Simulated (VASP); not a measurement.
Here is a VASP 6.6.1 calculation.

INCAR

```
SYSTEM = ZrO2
PREC = Accurate ; ENCUT = 520
EDIFF = 1E-6 ; ISMEAR = 0
SIGMA = 0.02 ; LREAL = .False.
LASPH = .True. ; NELM = 120
ALGO = Normal ; ISIF = 2
LWAVE = .False. ; LCHARG = .False.
LDIPOL = .True. ; IDIPOL = 3
DIPOL = 0.5 0.5 0.500 ; GGA = PE
IVDW = 12 ; NBANDS = 19
GGA_COMPAT = .False. ; NELMDL = -8
```

File KPOINTS:

```
regular mesh
0
Gamma
  9 9 1
  0 0 0
```

POSCAR

```
ZrO2
1.0
    3.3320000000      0.0000000000      0.0000000000
   -1.6660000000      2.8855966454      0.0000000000
    0.0000000000      0.0000000000     32.0000000000
Zr O
1 2
Direct
    0.0000000000      0.0000000000      0.5000000000
    0.3333333333      0.6666666667      0.5302343750
    0.6666666667      0.3333333333      0.4697656250
```

Potentials or basis: VASP PAW PBE potentials, release 64 (Zr_sv, O).

Launch:

```sh
$ cat potpaw_PBE.64/Zr_sv/POTCAR potpaw_PBE.64/O/POTCAR > POTCAR
$ mpirun -np 1 vasp_std > vasp.out
```

Task: What does it give for the largest force?

Result: 0.431 eV/Å.

Task: What does it give for the dispersion energy per atom?

Result: -0.116 eV.

Task: What does it give for the band gap on the k mesh?

Result: 4.21 eV (least direct gap 4.51 eV).

Forces in eV/Å, atoms in the order of the input:
```
Zr   0.000  0.000  0.000
O    0.000  0.000 -0.431
O    0.000  0.000  0.431
```

Run time: the PBE+D3(BJ) single point behind this (3 atoms in its input) took 4.8 min of wall time on one MPI rank of Intel Xeon 8481C. The host was shared, so the time is rough.
